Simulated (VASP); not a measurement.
# CoO (P1) in VASP: single point with PBE+U

Aim: the single point of CoO with PBE+U.

Everything below comes from runs of VASP 6.6.1. Logs are shortened: lines on timing, memory, paths and dates and some standing lists are left out, and cuts for length are marked.

## 1. The cell of the first run

The typed cell holds 2 atoms: a = 3.012 Å, b = 3.012 Å, c = 3.012 Å, α = 60.00°, β = 60.00°, γ = 60.00°.

## 2. Single point, PBE+U, collinear spin, zero start

INCAR

```
SYSTEM = CoO
  ALGO = Normal
  EDIFF = 1E-6
  ENCUT = 600
  GGA = PE
  GGA_COMPAT = .FALSE.
  ISIF = 2
  ISMEAR = -1
  ISPIN = 2
  LASPH = .TRUE.
  LCHARG = .FALSE.
  LDAU = .TRUE.
  LDAUJ = 0 0
  LDAUL = 2 -1
  LDAUPRINT = 1
  LDAUTYPE = 2
  LDAUU = 5 0
  LMAXMIX = 4
  LORBIT = 11
  LREAL = .FALSE.
  LWAVE = .FALSE.
  MAGMOM = 0 0
  NBANDS = 18
  NELM = 200
  PREC = Accurate
  SIGMA = 0.1
```

KPOINTS

```
k-points
0
G
  4 4 4
  0 0 0
```

POSCAR

```
CoO
1.0
    0.0000000000      2.1300000000      2.1300000000
    2.1300000000      0.0000000000      2.1300000000
    2.1300000000      2.1300000000      0.0000000000
Co O
1 1
Direct
   -0.0019686000      0.0068286200      0.0054951500
    0.4954247300      0.5059473300      0.5021833900
```

Potentials or basis: VASP PAW PBE potentials, release 64 (Co, O).

Run with:

```sh
$ cat potpaw_PBE.64/Co/POTCAR potpaw_PBE.64/O/POTCAR > POTCAR
$ mpirun -np 1 vasp_std > vasp.out
```

OUTCAR:

```text
SYSTEM = CoO
   EDIFF = 1E-6
   ENCUT = 600
   GGA = PE
   ISIF = 2
   ISMEAR = -1
   ISPIN = 2
   LASPH = .TRUE.
   LORBIT = 11
   LREAL = .FALSE.
   NELM = 200
   PREC = Accurate

 ion  position               nearest neighbor table
   1  0.998  0.007  0.005-   2 2.12   2 2.12   2 2.12   2 2.14   2 2.14   2 2.14
   2  0.495  0.506  0.502-   1 2.12   1 2.12   1 2.12   1 2.14   1 2.14   1 2.14

  LATTYP: Found a face centered cubic cell.
 ALAT       =     4.2600000000

  Lattice vectors:

 A1 = (   0.0000000000,   2.1300000000,   2.1300000000)
 A2 = (   2.1300000000,   0.0000000000,   2.1300000000)
 A3 = (   2.1300000000,   2.1300000000,   0.0000000000)

Analysis of symmetry for initial positions (statically):
=====================================================================
 Subroutine PRICEL returns:
 Original cell was already a primitive cell.

 Routine SETGRP: Setting up the symmetry group for a
 face centered cubic supercell.

 Subroutine GETGRP returns: Found  1 space group operations
 (whereof  1 operations were pure point group operations)
 out of a pool of 48 trial point group operations.

The static configuration has the point symmetry C_1 .

Analysis of symmetry for dynamics (positions and initial velocities):
=====================================================================
 Subroutine PRICEL returns:
 Original cell was already a primitive cell.

 Routine SETGRP: Setting up the symmetry group for a
 face centered cubic supercell.

 Subroutine GETGRP returns: Found  1 space group operations
 (whereof  1 operations were pure point group operations)
 out of a pool of 48 trial point group operations.

The dynamic configuration has the point symmetry C_1 .

Analysis of structural, dynamic, and magnetic symmetry:
=====================================================================
 Subroutine PRICEL returns:
 Original cell was already a primitive cell.
[... 174 lines left out ...]
  o =  0.3972  v = -0.0000  0.0013 -0.9823 -0.0002 -0.1874  0.0000  0.0000  0.0000  0.0000  0.0000      0.0000  0.0000  0.0000  0.0000  0.0000  0.0000  0.0000  0.0000  0.0000  0.0000
  o =  0.3973  v =  0.0004 -0.0002 -0.1874 -0.0004  0.9823  0.0000  0.0000  0.0000  0.0000  0.0000      0.0000  0.0000  0.0000  0.0000  0.0000  0.0000  0.0000  0.0000  0.0000  0.0000
  o =  0.3974  v =  0.0000  0.0000  0.0000  0.0000  0.0000 -0.0005  0.0002 -0.3395  0.0004  0.9406      0.0000  0.0000  0.0000  0.0000  0.0000  0.0000  0.0000  0.0000  0.0000  0.0000
  o =  0.9663  v =  0.0000  0.0000  0.0000  0.0000  0.0000  0.8048  0.5174 -0.0007  0.2909 -0.0001      0.0000  0.0000  0.0000  0.0000  0.0000  0.0000  0.0000  0.0000  0.0000  0.0000
  o =  0.9663  v =  0.9164  0.3029  0.0003  0.2617 -0.0001  0.0000  0.0000  0.0000  0.0000  0.0000      0.0000  0.0000  0.0000  0.0000  0.0000  0.0000  0.0000  0.0000  0.0000  0.0000
  o =  0.9663  v =  0.0000  0.0000  0.0000  0.0000  0.0000 -0.5698  0.8108 -0.0007  0.1343 -0.0008      0.0000  0.0000  0.0000  0.0000  0.0000  0.0000  0.0000  0.0000  0.0000  0.0000
  o =  0.9663  v = -0.3798  0.8646  0.0010  0.3291  0.0007  0.0000  0.0000  0.0000  0.0000  0.0000      0.0000  0.0000  0.0000  0.0000  0.0000  0.0000  0.0000  0.0000  0.0000  0.0000
  o =  0.9663  v = -0.1265 -0.4009 -0.0008  0.9073  0.0002  0.0000  0.0000  0.0000  0.0000  0.0000      0.0000  0.0000  0.0000  0.0000  0.0000  0.0000  0.0000  0.0000  0.0000  0.0000
  o =  0.9663  v =  0.0000  0.0000  0.0000  0.0000  0.0000  0.1664  0.2738 -0.0007 -0.9473  0.0001      0.0000  0.0000  0.0000  0.0000  0.0000  0.0000  0.0000  0.0000  0.0000  0.0000

 number of electron      15.0000000 magnetization      -0.0000474

 Free energy of the ion-electron system (eV)
  ---------------------------------------------------
  ext. energy  EPLUGINS =         0.00000000
  ---------------------------------------------------
  free energy    TOTEN  =        -9.53752754 eV

  energy without entropy =       -9.48539340  energy(sigma->0) =       -9.51146047

 E-fermi :   8.1467     XC(G=0): -12.3706

 val. band max:        8.0456345610   @ k =   0.5000   0.5000   0.0000
 cond. band min:       8.1746396013   @ k =   0.0000   0.2500   0.2500
 fundamental gap:      0.1290050403
 Fermi energy:         8.1466972545

 spin component 1

 k-point     1 :       0.0000    0.0000    0.0000
  band No.  band energies     occupation
      1     -12.4993      1.00000
      2       4.1320      1.00000
      3       4.1416      1.00000
      4       4.1472      1.00000
      5       4.5161      1.00000
      6       4.5235      1.00000
[... 1001 lines left out ...]
     17      35.8281      0.00000
     18      37.7093      0.00000

 [... further k-points ...]

------------------------ aborting loop because EDIFF is reached ----------------------------------------

  FORCE on cell =-STRESS in cart. coord.  units (eV):
  Direction    XX          YY          ZZ          XY          YZ          ZX
  --------------------------------------------------------------------------------------
  -------------------------------------------------------------------------------------
  Total       -2.2443637     -2.2429270     -2.2462429      0.0002659      0.0002943      0.0001626
  in kB     -186.0522838   -185.9331854   -186.2080714      0.0220406      0.0243941      0.0134825
  external PRESSURE =    -186.0645135 kB  Pullay stress =       0.0000000 kB

 VOLUME and BASIS-vectors are now :
 -----------------------------------------------------------------------------
  energy-cutoff  :      600.00
  volume of cell :       19.33
      direct lattice vectors                 reciprocal lattice vectors
     0.000000000  2.130000000  2.130000000    -0.234741784  0.234741784  0.234741784
     2.130000000  0.000000000  2.130000000     0.234741784 -0.234741784  0.234741784
     2.130000000  2.130000000  0.000000000     0.234741784  0.234741784 -0.234741784

 POSITION                                       TOTAL-FORCE (eV/Angst)
 -----------------------------------------------------------------------------------
      0.02625      2.13751      2.14035        -0.044528     -0.062897     -0.036985
      2.14732      2.12491      2.13292         0.044528      0.062897      0.036985
 -----------------------------------------------------------------------------------
    total drift:                               -0.000244      0.000031     -0.000014

  FREE ENERGIE OF THE ION-ELECTRON SYSTEM (eV)
  ---------------------------------------------------
  free  energy   TOTEN  =        -9.5375275355 eV

  energy  without entropy=       -9.4853933989  energy(sigma->0) =       -9.51146047

 total charge

# of ion       s       p       d       tot
------------------------------------------
    1        0.279   0.322   7.360   7.961
    2        1.557   3.378   0.000   4.935
--------------------------------------------------
tot          1.836   3.700   7.360  12.896

 magnetization (x)

# of ion       s       p       d       tot
------------------------------------------
    1       -0.000  -0.000  -0.000  -0.000
    2       -0.000   0.000   0.000   0.000
--------------------------------------------------
tot         -0.000   0.000  -0.000  -0.000
```

stdout:

```text
POSCAR found type information on POSCAR CoO
 POSCAR found :  2 types and       2 ions
 scaLAPACK will be used
 LDA part: xc-table for (Slater+PW92), standard interpolation
 POSCAR, INCAR and KPOINTS ok, starting setup
 FFT: planning ... GRIDC
 FFT: planning ... GRID_SOFT
 FFT: planning ... GRID
 WAVECAR not read
 entering main loop
```

It took 23 s on 1 thread of Intel Xeon 8481C, shared host; peak memory 0.16 GiB.

What came out:

```yaml
Free_energy: -9.5375 eV
Pressure: -18.6 GPa
Largest_force: 0.085 eV/Å
Net_moment: 0.00 μB per cell
Valence_electrons_inside_the_program's_atomic_spheres: Co 7.96; O 4.93
```

Forces in eV/Å, atoms in the order of the input:
```
Co  -0.045 -0.063 -0.037
O    0.045  0.063  0.037
```

Eigenvalues of the final occupation matrices:
| site | spin | trace | eigenvalues |
| --- | --- | --- | --- |
| site 1 d | 1 | 3.69 | 0.40 0.40 0.97 0.97 0.97 |
| site 1 d | 2 | 3.69 | 0.40 0.40 0.97 0.97 0.97 |

Caveat: the k points lie up to 0.64 Å⁻¹ apart; no moment was typed at the start, so none could form.
